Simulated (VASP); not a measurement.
Wanted: the native input for a VASP 6.6.1 run.

```
Task                   : single point
Functional             : PBE
Potentials or basis    : VASP PAW PBE potentials, release 64 (Hf_pv, O)
Cutoff                 : 520 eV
k mesh                 : 1 × 1 × 1
Occupations            : fermi-dirac, width 0.01 eV
Spin                   : no spin polarisation
Dipole correction      : no
Further INCAR settings : ALGO = Normal; EDIFF = 1e-06; NBANDS = 102
```

The structure of Hf8O15 (a cell with a defect) lies in POSCAR:

```
Hf8O15
1.0
   -0.8929106200      5.2124939800      5.2775973300
    4.2687115500      0.0000000000      5.2725637200
    5.1616221700      5.2124939800     -0.0050336100
Hf O
8 15
Direct
    0.4439322432      0.2653742748      0.0117996980
    0.9479643493      0.7640336913      0.5098608355
    0.0084263073      0.7757285260      0.9499623295
    0.5126956437      0.2844971557      0.4415402785
    0.0565919237      0.2306099015      0.4922482305
    0.5608166734      0.7355096687      0.9822320152
    0.4879626437      0.7208204691      0.5586845123
    0.9921473076      0.2193180855      0.0565324647
    0.1309612728      0.8395717034      0.6145028015
    0.6296481955      0.3521672033      0.1113823006
    0.1127763180      0.4138109756      0.1312640597
    0.6072353981      0.9180386957      0.6332306868
    0.3642783044      0.6574569371      0.8933549946
    0.8695819755      0.1569887394      0.3909012069
    0.3948518331      0.0759374269      0.3635367646
    0.8920855994      0.5817904564      0.8695212313
    0.3039608322      0.0228559535      0.0525165100
    0.7976672120      0.5262722819      0.5462259468
    0.0517249185      0.1219192281      0.8018480578
    0.1990571587      0.4711807310      0.4471855061
    0.6985169865      0.9746346526      0.9453836171
    0.4515333812      0.3814806920      0.6940593087
    0.9427798537      0.8812272314      0.2010819949
```

The input as run:

INCAR

```
PREC = Accurate
ENCUT = 520
EDIFF = 1E-6
ISMEAR = -1
SIGMA = 0.01
LREAL = F
LASPH = T
NELM = 120
ALGO = Normal
ISIF = 2
LWAVE = F
LCHARG = T
GGA = PE
LELF = T
LVHAR = T
NBANDS = 102
GGA_COMPAT = F
```

KPOINTS

```
Automatic mesh
0
Gamma
  1 1 1
```

Potentials or basis: VASP PAW PBE potentials, release 64 (Hf_pv, O).

The run is started by

```bash
$ cat potpaw_PBE.64/Hf_pv/POTCAR potpaw_PBE.64/O/POTCAR > POTCAR
$ mpirun -np 1 vasp_gam > vasp.out
```

Results of the run:

```yaml
Pressure: -4.6 GPa
Largest_force: 0.149 eV/Å
```

Caveat: the k points lie up to 1.11 Å⁻¹ apart.

Run time: 41 s on 1 thread of Intel(R) Xeon(R) 6975P-C (Granite Rapids), with other jobs on the host, peak memory 0.38 GiB.
